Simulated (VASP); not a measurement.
Crystal: ZrC.

```
CELL_PARAMETERS angstrom
2.36500 2.36500 0.00000
-2.36500 2.36500 0.00000
0.00000 2.36500 2.36500
ATOMIC_POSITIONS crystal
Zr 0.50000 0.50000 0.00000
C 0.00000 0.00000 0.00000
```

```yaml
Program: VASP 6.6.1
Task: relaxation of cell and atoms
Functional: PBEsol
Potentials_or_basis: VASP PAW PBE potentials, release 64 (Zr_sv, C)
Cutoff: 600 eV
k_mesh: 12 × 12 × 12
Occupations: fermi-dirac, width 0.1 eV
Spin: no spin polarisation
```

At the start: pressure -8.2 GPa; volume 13.23 Å³/atom.

Where does the relaxation end?

Over 4 steps the energy falls by 12.9 meV/atom and the volume is 12.74 Å³/atom (-3.7 %); space group Fm-3m (No. 225, to 0.1 Å) before and after.

Step by step:
```tsv
step	energy change (eV)	largest force (eV/Å)	pressure (GPa)	volume (Å³)
1	0.0000	0.0000	-8.19	26.46
2	0.0494	0.0000	16.55	23.95
3	-0.0257	0.0000	-0.16	25.50
4	-0.0257	0.0000	0.01	25.48
```

Final structure:
```xyz
2
Lattice="2.3356 2.3356 0.0000 -2.3356 2.3356 0.0000 0.0000 2.3356 2.3356" Properties=species:S:1:pos:R:3 pbc="T T T"
Zr    0.0000    2.3356    0.0000
C    -2.3356    2.3356    0.0000
```

Caveat: the PAW data sets were made with another functional, which shifts forces and pressure a little.

Timing: the PBEsol cell relaxation behind this (2 atoms in its input) took 81 s of wall time on one MPI rank of Intel Xeon (Emerald Rapids). Launch command: `mpirun -np 1 vasp_std > vasp.out`. The host was shared, so the time is rough.
